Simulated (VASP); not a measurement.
Runs of VASP 6.6.1 on MgS. The structure is that of space group F-43m (No. 216), or close to it. The cells are those of the table. 

```tsv
task	cell	gap on the mesh (eV)	pressure (GPa)
single point	a = 3.915 Å, angles 60.0°, 2 atoms	3.54	(b)
single point	a = 3.540 Å, angles 60.0°, 2 atoms	3.09	40.2
single point	a = 3.955 Å, angles 60.0°, 2 atoms	3.38	-0.3
relaxation of cell and atoms	relaxed to 40 GPa from a = 3.955 Å, angles 60.0°, 2 atoms	3.09	40.0
relaxation of cell and atoms	relaxed to 2 GPa from a = 3.955 Å, angles 60.0°, 2 atoms	(a)	2.0
```

Alike in all rows: level LDA; potentials or basis VASP PAW LDA potentials, release 64 (Mg, S); no spin polarisation; k mesh 8 × 8 × 8; cutoff (eV) 600; smearing gaussian 0.01 eV.

Estimate the missing entries.

(a) 3.56; (b) 1.7.

Caveats: the cell is relaxed towards a set pressure, so the run minimises the enthalpy, not the energy (at least some runs); the cell stands under pressure (at least some runs).

A k mesh can miss the band edges.

Wall times with 2 atoms in the input: LDA single point (3 runs), 6 to 13 s each; LDA cell relaxation (2 runs), 20 to 66 s each. They ran on one MPI rank of Intel Xeon (Emerald Rapids) or Intel Xeon 8481C. Each time covers all that its run computed. The hosts were shared, so the times are rough.
